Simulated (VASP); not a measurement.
Here is a VASP 6.6.1 calculation.

File INCAR:

```
PREC = Accurate ; ENCUT = 520
EDIFF = 1E-6 ; ISMEAR = 0
SIGMA = 0.1 ; LREAL = F
LASPH = T ; NELM = 80
ALGO = Normal ; ISIF = 2
LWAVE = F ; LCHARG = F
GGA = PE ; NBANDS = 21
```

KPOINTS

```
regular mesh
0
Gamma
  16 16 6
```

File POSCAR:

```
Ta2S
1.0
    2.8048096770      0.0000000000      0.0000000000
    0.0000000000      2.8048096770      0.0000000000
    0.0000000000      0.0000000000      7.5337182083
Ta S
2 1
Direct
    0.5000000000      0.5000000000      0.1859259143
    0.5000000000      0.5000000000      0.8140740857
    0.5000000000      0.5000000000      0.5000000000
```

Potentials or basis: VASP PAW PBE potentials, release 64 (Ta_pv, S).

Run with:

```bash
$ cat potpaw_PBE.64/Ta_pv/POTCAR potpaw_PBE.64/S/POTCAR > POTCAR
$ mpirun -np 1 vasp_std > vasp.out
```

Predict the band gap on the k mesh.

zero (bands 14 and 15 overlap by 1.73 eV).

Predict the largest force.

0.011 eV/Å.

Predict the pressure.

0.0 GPa.

Forces in eV/Å, atoms in the order of the input:
```
Ta   0.000  0.000 -0.011
Ta   0.000  0.000  0.011
S    0.000  0.000  0.000
```

Caveat: spin-orbit coupling is left out, which moves the levels of the heavy elements.

Cost: the PBE single point behind this (3 atoms in its input) needed 5 min on one MPI rank of Intel Xeon 8259CL. The host was shared with other jobs, which can slow a run.
